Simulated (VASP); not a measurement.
# Cu (P6_3/mmc) in VASP: a series of runs

Runs on Cu. Level: PBE. Tasks: single point.

Program: VASP 6.6.1. These are calculated values, not measurements. Logs are shortened: lines on timing, memory, paths and dates and some standing lists are left out, and cuts for length are marked.

## (1) The cell of the first run

The structure is hexagonal, space group P6_3/mmc (No. 194). The conventional cell has a = 2.566 Å, b = 2.566 Å, c = 12.571 Å, α = 90.00°, β = 90.00°, γ = 120.00°. Within 3.4 Å of Cu (site symmetry -6m2) lie 12 Cu at 2.57 Å. Cu (site symmetry 3m) has 12 Cu at 2.57 Å within 3.4 Å.

This isn't the form of Cu at room conditions, which is fcc.

## (2) Single point, PBE

Input file INCAR:

```
  PREC = Accurate
  ENCUT = 520
  EDIFF = 1E-6
  ISMEAR = 1
  SIGMA = 0.1
  LREAL = False
  LASPH = True
  NELM = 120
  ALGO = Normal
  ISIF = 2
  LWAVE = False
  LCHARG = False
  GGA = PE
  NBANDS = 42
  GGA_COMPAT = False
```

Input file KPOINTS:

```
regular mesh
0
Gamma
  21 21 7
```

Input file POSCAR:

```
Cu
1.0
    2.5660435565      0.0000000000      0.0000000000
   -1.2830217782      2.2222589195      0.0000000000
    0.0000000000      0.0000000000     12.5709940075
Cu
6
Direct
    0.0000000000      0.0000000000      0.0000000000
    0.3333330000      0.6666670000      0.1666666397
    0.6666670000      0.3333330000      0.3333333603
    0.0000000000      0.0000000000      0.5000000000
    0.6666670000      0.3333330000      0.6666667206
    0.3333330000      0.6666670000      0.8333333603
```

Potentials or basis: VASP PAW PBE potentials, release 64 (Cu).

Launch:

```bash
> cat potpaw_PBE.64/Cu/POTCAR > POTCAR
> mpirun -np 1 vasp_std > vasp.out
```

OUTCAR:

```text
PREC = Accurate
   ENCUT = 520
   EDIFF = 1E-6
   ISMEAR = 1
   LREAL = False
   LASPH = True
   NELM = 120
   ISIF = 2
   GGA = PE

 ion  position               nearest neighbor table
   1  0.000  0.000  0.000-   2 2.57   6 2.57   2 2.57   6 2.57   2 2.57   6 2.57
   2  0.333  0.667  0.167-   1 2.57   3 2.57   3 2.57   1 2.57   1 2.57   3 2.57
   3  0.667  0.333  0.333-   4 2.57   2 2.57   2 2.57   4 2.57   4 2.57   2 2.57
   4  0.000  0.000  0.500-   3 2.57   5 2.57   3 2.57   3 2.57   5 2.57   5 2.57
   5  0.667  0.333  0.667-   6 2.57   6 2.57   4 2.57   4 2.57   4 2.57   6 2.57
   6  0.333  0.667  0.833-   1 2.57   5 2.57   5 2.57   1 2.57   1 2.57   5 2.57

  LATTYP: Found a hexagonal cell.
 ALAT       =     2.5660435565
 C/A-ratio  =     4.8989791992

  Lattice vectors:

 A1 = (   2.5660435565,   0.0000000000,   0.0000000000)
 A2 = (  -1.2830217782,   2.2222589195,   0.0000000000)
 A3 = (   0.0000000000,   0.0000000000,  12.5709940075)

Analysis of symmetry for initial positions (statically):
=====================================================================
 Subroutine PRICEL returns:
 Original cell was already a primitive cell.

 Routine SETGRP: Setting up the symmetry group for a
 hexagonal supercell.

 Subroutine GETGRP returns: Found 24 space group operations
 (whereof 12 operations were pure point group operations)
 out of a pool of 24 trial point group operations.

The static configuration has the point symmetry D_3h.
 The point group associated with its full space group is D_6h.

Analysis of symmetry for dynamics (positions and initial velocities):
=====================================================================
 Subroutine PRICEL returns:
 Original cell was already a primitive cell.

 Routine SETGRP: Setting up the symmetry group for a
 hexagonal supercell.

 Subroutine GETGRP returns: Found 24 space group operations
 (whereof 12 operations were pure point group operations)
 out of a pool of 24 trial point group operations.

The dynamic configuration has the point symmetry D_3h.
 The point group associated with its full space group is D_6h.

 Subroutine INISYM returns: Found 24 space group operations
 (whereof 12 operations are pure point group operations),
 and found     1 'primitive' translations

----------------------------------------------------------------------------------------

                                     Primitive cell

  volume of cell :      71.6850

  direct lattice vectors                    reciprocal lattice vectors
     2.566043556  0.000000000  0.000000000     0.389704998  0.224996284  0.000000000
    -1.283021778  2.222258920  0.000000000     0.000000000  0.449992569  0.000000000
     0.000000000  0.000000000 12.570994007     0.000000000  0.000000000  0.079548204

  length of vectors
     2.566043556  2.566043567 12.570994007     0.449992571  0.449992569  0.079548204

  position of ions in fractional coordinates (direct lattice)
     0.000000000  0.000000000  0.000000000
     0.333333000  0.666667000  0.166666640
     0.666667000  0.333333000  0.333333360
     0.000000000  0.000000000  0.500000000
     0.666667000  0.333333000  0.666666721
     0.333333000  0.666667000  0.833333360

  ion indices of the primitive-cell ions
   primitive index   ion index
                 1           1
                 2           2
                 3           3
                 4           4
                 5           5
                 6           6

----------------------------------------------------------------------------------------

 KPOINTS: regular mesh

Automatic generation of k-mesh.
 Grid dimensions read from file:
 generate k-points for:   21   21    7

 Generating k-lattice:

  Cartesian coordinates                     Fractional coordinates (reciprocal lattice)
     0.018557381  0.010714109  0.000000000     0.047619048  0.000000000  0.000000000
     0.000000000  0.021428218  0.000000000     0.000000000  0.047619048  0.000000000
     0.000000000  0.000000000  0.011364029     0.000000000  0.000000000  0.142857143

  Length of vectors
     0.021428218  0.021428218  0.011364029

  Shift w.r.t. Gamma in fractional coordinates (k-lattice)
     0.000000000  0.000000000  0.000000000

 Subroutine IBZKPT returns following result:
 ===========================================

 Found    192 irreducible k-points:

 Following reciprocal coordinates:
            Coordinates               Weight
  0.000000  0.000000  0.000000      1.000000
  0.047619  0.000000  0.000000      6.000000
  0.095238  0.000000  0.000000      6.000000
  0.142857  0.000000  0.000000      6.000000
  0.190476  0.000000  0.000000      6.000000
  0.238095  0.000000  0.000000      6.000000
[... 16 lines left out ...]
  0.142857  0.095238  0.000000     12.000000
  0.190476  0.095238  0.000000     12.000000
 [... further k-points ...]
   k-points           NKPTS =    192   k-points in BZ     NKDIM =    192   number of bands    NBANDS=     42
   number of dos      NEDOS =    301   number of ions     NIONS =      6
   total plane-waves  NPLWV =  38400
   dimension x,y,z NGX =    20 NGY =   20 NGZ =   96
   dimension x,y,z NGXF=    40 NGYF=   40 NGZF=  192
   ions per type =               6
   NGX,Y,Z   is equivalent  to a cutoff of  12.96, 12.96, 12.70 a.u.
   NGXF,Y,Z  is equivalent  to a cutoff of  25.91, 25.91, 25.39 a.u.
 SYSTEM =  unknown system
   PREC   = accura    normal or accurate (medium, high low for compatibility)
   ISTART =      0    job   : 0-new  1-cont  2-samecut
   ICHARG =      2    charge: 1-file 2-atom 10-const
   ISPIN  =      1    spin polarized calculation?
   LNONCOLLINEAR =      F non collinear calculations
   LSORBIT =      F    spin-orbit coupling
   LASPH  =      T    aspherical Exc in radial PAW
   ENCUT  =  520.0 eV  38.22 Ry    6.18 a.u.   4.77  4.77 23.37*2*pi/ulx,y,z
   NELM   =    120;   NELMIN=  2; NELMDL= -5     # of ELM steps
   EDIFF  = 0.1E-05   stopping-criterion for ELM
   LREAL  =      F    real-space projection
   EDIFFG = 0.1E-04   stopping-criterion for IOM
   NSW    =      0    number of steps for IOM
   IBRION =     -1    ionic relax: 0-MD 1-quasi-New 2-CG
   NFREE  =      0    steps in history (QN), initial steepest desc. (CG)
   ISIF   =      2    stress and relaxation
   ISYM   =      2    0-nonsym 1-usesym 2-fastsym
   POTIM  = 0.5000    time-step for ionic-motion
   TEBEG  =    0.0;   TEEND  =   0.0 temperature during run
   PSTRESS=    0.0 pullay stress
   NELECT =      66.0000    total number of electrons
   NUPDOWN=      -1.0000    fix difference up-down
   EMIN   =  10.00;   EMAX   =-10.00  energy-range for DOS
   EFERMI =   0.00;   METHOD = LEGACY
   ISMEAR =     1;   SIGMA  =   0.10  broadening in eV -4-tet -1-fermi 0-gaus
   EFERMI_NEDOS =   21; number of points for ismear=-14 and -15
   IALGO  =     38    algorithm
   IMIX   =      4    mixing-type and parameters
     AMIX     =   0.40;   BMIX     =  1.00
     AMIX_MAG =   1.60;   BMIX_MAG =  1.00
  volume/ion in A,a.u.               =      11.95        80.63
  Fermi-wavevector in a.u.,A,eV,Ry     =   1.592624  3.009624 34.510533  2.536453
  Thomas-Fermi vector in A             =   2.690981
   LORBIT       =      0    0 simple, 1 ext, 2 COOP (PROOUT), +10 PAW based schemes
   GGA     = PE    functional components
   LHFCALC =     F    Hartree Fock is set to
   AEXX    =    0.0000 exact exchange contribution
   IVDW    =     0    specifies the selected vdW correction
   LEPSILON=     F    determine dielectric tensor
   LRPA    =     F    only Hartree local field effects (RPA)
 non-spin polarized calculation
 Methfessel and Paxton  Order N= 1 SIGMA  =   0.10
  energy-cutoff  :      520.00
  volume of cell :       71.69
 maximum number of plane-waves:      1952
 NGX is ok and might be reduce to    20
   NGX =  9   NGY =  9   NGZ = 47

 number of electron      66.0000030 magnetization

 Free energy of the ion-electron system (eV)
  ---------------------------------------------------
  ext. energy  EPLUGINS =         0.00000000
  ---------------------------------------------------
  free energy    TOTEN  =       -22.34486619 eV

  energy without entropy =      -22.34341808  energy(sigma->0) =      -22.34438349

 E-fermi :   7.4628     XC(G=0): -12.6593

 val. band max:        7.4523942876   @ k =   0.3810   0.1429   0.1429
 cond. band min:       7.4691027256   @ k =   0.4286   0.0952   0.4286
 fundamental gap:      0.0167084380
 Fermi energy:         7.4627783280

 k-point     1 :       0.0000    0.0000    0.0000
  band No.  band energies     occupation
      1      -1.8207      2.00000
      2      -0.8428      2.00000
      3      -0.8370      2.00000
      4       1.5214      2.00000
      5       1.5250      2.00000
      6       2.4289      2.00000
[... 34 lines left out ...]
     41      23.9712      0.00000
     42      28.5155      0.00000

 k-point     2 :       0.0476    0.0000    0.0000
  band No.  band energies     occupation
      1      -1.7478      2.00000
      2      -0.7730      2.00000
      3      -0.7672      2.00000
      4       1.5798      2.00000
      5       1.5831      2.00000
      6       2.4726      2.00000
[... 34 lines left out ...]
     41      24.0272      0.00000
     42      27.2145      0.00000

 k-point     3 :       0.0952    0.0000    0.0000
  band No.  band energies     occupation
      1      -1.5304      2.00000
      2      -0.5656      2.00000
      3      -0.5599      2.00000
      4       1.7498      2.00000
      5       1.7522      2.00000
      6       2.5983      2.00000
[... 34 lines left out ...]
     41      24.1837      0.00000
     42      24.9218      0.00000

 k-point     4 :       0.1429    0.0000    0.0000
  band No.  band energies     occupation
      1      -1.1734      2.00000
      2      -0.2279      2.00000
      3      -0.2223      2.00000
      4       2.0136      2.00000
      5       2.0144      2.00000
      6       2.7883      2.00000
[... 844 lines left out ...]
     41      22.7169      0.00000
     42      23.5019      0.00000

 k-point    23 :       0.1429    0.0952    0.0000
  band No.  band energies     occupation
      1      -0.4801      2.00000
      2       0.4158      2.00000
      3       0.4211      2.00000
      4       2.4639      2.00000
      5       2.4667      2.00000
      6       3.1079      2.00000
[... 34 lines left out ...]
     41      21.4410      0.00000
     42      21.4636      0.00000

 k-point    24 :       0.1905    0.0952    0.0000
  band No.  band energies     occupation
      1       0.1139      2.00000
      2       0.9469      2.00000
      3       0.9519      2.00000
      4       2.7470      2.00000
      5       2.7531      2.00000
      6       3.2998      2.00000
[... 34 lines left out ...]
     41      19.3614      0.00000
     42      19.4249      0.00000

 [... further k-points ...]
[... 5 lines left out ...]
  --------------------------------------------------------------------------------------
  -------------------------------------------------------------------------------------
  Total        0.1691569      0.1691569      0.5978125      0.0000000      0.0000000     -0.0000000
  in kB        3.7806973      3.7806973     13.3612548      0.0000000      0.0000000     -0.0000000
  external PRESSURE =       6.9742165 kB  Pullay stress =       0.0000000 kB

 VOLUME and BASIS-vectors are now :
 -----------------------------------------------------------------------------
  energy-cutoff  :      520.00
  volume of cell :       71.69
      direct lattice vectors                 reciprocal lattice vectors
     2.566043556  0.000000000  0.000000000     0.389704998  0.224996284  0.000000000
    -1.283021778  2.222258920  0.000000000     0.000000000  0.449992569  0.000000000
     0.000000000  0.000000000 12.570994007     0.000000000  0.000000000  0.079548204

 POSITION                                       TOTAL-FORCE (eV/Angst)
 -----------------------------------------------------------------------------------
      0.00000      0.00000      0.00000         0.000000      0.000000      0.000000
     -0.00000      1.48151      2.09517        -0.000000      0.000000      0.022301
      1.28302      0.74075      4.19033         0.000000     -0.000000     -0.022301
      0.00000      0.00000      6.28550        -0.000000      0.000000      0.000000
      1.28302      0.74075      8.38066         0.000000     -0.000000      0.022301
     -0.00000      1.48151     10.47583        -0.000000      0.000000     -0.022301
 -----------------------------------------------------------------------------------
    total drift:                                0.000000      0.000000     -0.000122

  FREE ENERGIE OF THE ION-ELECTRON SYSTEM (eV)
  ---------------------------------------------------
  free  energy   TOTEN  =       -22.3448661907 eV

  energy  without entropy=      -22.3434180754  energy(sigma->0) =      -22.34438349
```

It took 7.5 min on 1 thread of Oxide Virtual Turin-like, shared host; peak memory 0.44 GiB.

What came out:

```
Free energy            : -22.3449 eV
Pressure               : 0.7 GPa
Largest force          : 0.022 eV/Å
Band gap on the k mesh : zero (bands 33 and 34 overlap by 5.06 eV)
```

Forces in eV/Å, atoms in the order of the input:
```
Cu   0.000  0.000  0.000
Cu   0.000  0.000  0.022
Cu   0.000  0.000 -0.022
Cu   0.000  0.000  0.000
Cu   0.000  0.000  0.022
Cu   0.000  0.000 -0.022
```

Stress tensor (GPa, compression positive):
```
0.38 0.00 0.00
0.00 0.38 0.00
0.00 0.00 1.34
```

Levels at points of the mesh, in eV from the Fermi level:
```csv
k point,band 31,band 32,band 33,band 34,band 35,band 36
"(0.00, 0.00, 0.00)",-1.92,-1.85,-1.85,-1.67,-1.67,-0.99
```

## (3) Single point, PBE

This run uses another cell than the first one, of 11.98 Å³/atom.

Input file INCAR:

```
PREC = Accurate ; ENCUT = 520
EDIFF = 1E-6 ; ISMEAR = 1
SIGMA = 0.1 ; LREAL = False
LASPH = True ; NELM = 120
ALGO = Normal ; ISIF = 2
LWAVE = False ; LCHARG = False
GGA = PE ; NBANDS = 42
GGA_COMPAT = False
```

Input file KPOINTS:

```
Automatic mesh
0
Gamma
  21 21 7
```

Input file POSCAR:

```
Cu
1.0
    2.5660435636      0.0000000000      0.0000000000
   -1.2830217818      2.2222589133      0.0000000000
    0.0000000000      0.0000000000     12.6038714807
Cu
6
Direct
    0.0000000000      0.0000000000      0.0000000000
    0.3333333333      0.6666666667      0.1668346836
    0.6666666667      0.3333333333      0.3331653164
    0.0000000000      0.0000000000      0.5000000000
    0.6666666667      0.3333333333      0.6668346836
    0.3333333333      0.6666666667      0.8331653164
```

Potentials or basis: VASP PAW PBE potentials, release 64 (Cu).

Launch:

```bash
> cat potpaw_PBE.64/Cu/POTCAR > POTCAR
> mpirun -np 1 vasp_std > vasp.out
```

It took 12 min on 1 thread of Oxide Virtual Turin-like, shared host; peak memory 0.44 GiB.

Results (log left out):

| Property | Result |
| --- | --- |
| Free energy | -22.3461 eV |
| Pressure | 0.2 GPa |
| Band gap on the k mesh | zero (bands 33 and 34 overlap by 5.07 eV) |

Stress tensor (GPa, compression positive):
```
0.02 0.00 0.00
0.00 0.02 0.00
0.00 0.00 0.60
```

Levels at points of the mesh, in eV from the Fermi level:
```
           k point  band 29  band 30  band 31  band 32  band 33  band 34  band 35  band 36  band 37  band 38
(0.00, 0.00, 0.00)    -2.13    -1.92    -1.92    -1.85    -1.85    -1.68    -1.68    -1.00     3.63     8.43
```
